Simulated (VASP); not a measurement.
Write the native input for VASP 6.6.1 that does the following.

| Item | Value |
| --- | --- |
| Task | single point |
| Functional | PBE |
| Dispersion | D3(BJ) |
| Potentials or basis | VASP PAW PBE potentials, release 64 (Al, Li_sv) |
| Cutoff | 520 eV |
| k mesh | 2 × 2 × 2 |
| Occupations | gaussian, width 0.15 eV |
| Spin | no spin polarisation |
| Dipole correction | no |
| Further INCAR settings | LREAL = Auto; ALGO = Normal; EDIFF = 1e-07; NBANDS = 72 |

The structure of LiAl32 (a cell with a defect) lies in POSCAR:

```
LiAl32
1.0
    8.1000000000      0.0000000000      0.0000000000
    0.0000000000      8.1000000000      0.0000000000
    0.0000000000      0.0000000000      8.1000000000
Al Li
32 1
Direct
    0.5616881481     -0.0607554321     -0.0005027160
    0.7405481481      0.2440404938      0.0001074074
    0.7610945679     -0.0041260494      0.2590180247
    0.0090553086      0.0059351852      0.0000727160
    0.1887180247      0.3109946914     -0.0004906173
    0.4938880247      0.4903903704      0.0001077778
    0.7696800000      0.7301106173      0.0001476543
    0.2507498765      0.0007979012      0.2629439506
    0.4996038272      0.2495846914      0.2633023457
    0.7467980247      0.4968014815      0.2536414815
    0.5075571605     -0.0074671605      0.5001546914
    0.7479479012      0.2489927160      0.5000706173
    0.7613933333     -0.0041359259      0.7408624691
   -0.0196543210      0.5197602469      0.0001455556
    0.2561620988      0.7592774074      0.0000740741
   -0.0109532099      0.2541717284      0.2588438272
    0.2459001235      0.5109897531      0.2588044444
    0.5041970370      0.7391493827      0.2586711111
    0.0024453086      0.0010864198      0.5000735802
    0.2426050617      0.2576293827      0.5001566667
    0.4989583951      0.4980319753      0.5000706173
    0.7551322222      0.7449218519      0.5000293827
    0.2508995062      0.0009443210      0.7377650617
    0.4994490123      0.2494250617      0.7373732099
    0.7468111111      0.4968129630      0.7465071605
    0.0033982716      0.7533455556      0.2536254321
   -0.0050422222      0.5051128395      0.5000311111
    0.2511654321      0.7523356790      0.5000755556
   -0.0112348148      0.2541767901      0.7410485185
    0.2458924691      0.5112813580      0.7410861728
    0.5042023457      0.7388601235      0.7412159259
    0.0033909877      0.7533359259      0.7465212346
    0.3756225926      0.1254896296      0.0008844444
```

These files were run (other wordings do the same):

INCAR

```
PREC = Accurate
ENCUT = 520
EDIFF = 1E-7
ISMEAR = 0
SIGMA = 0.15
LREAL = Auto
LASPH = T
NELM = 80
ALGO = Normal
ISIF = 2
LWAVE = F
LCHARG = T
GGA = PE
IVDW = 12
LELF = T
LVHAR = T
NBANDS = 72
```

KPOINTS

```
Automatic mesh
0
Gamma
  2 2 2
```

Potentials or basis: VASP PAW PBE potentials, release 64 (Al, Li_sv).

Run with:

```sh
$ cat potpaw_PBE.64/Al/POTCAR potpaw_PBE.64/Li_sv/POTCAR > POTCAR
$ mpirun -np 1 vasp_std > vasp.out
```

It gave:

* Largest force: 0.060 eV/Å
* Band gap on the k mesh: zero (an odd number of electrons rules out a gap without spin polarisation)
* Dispersion energy per atom: -0.340 eV

Caveat: the k points lie up to 0.39 Å⁻¹ apart, too coarse for converged energies and pressures of a metal.

It took 6.9 min on 1 thread of AMD EPYC 7R13 Processor (Zen 3), on a shared host, peak memory 0.53 GiB.
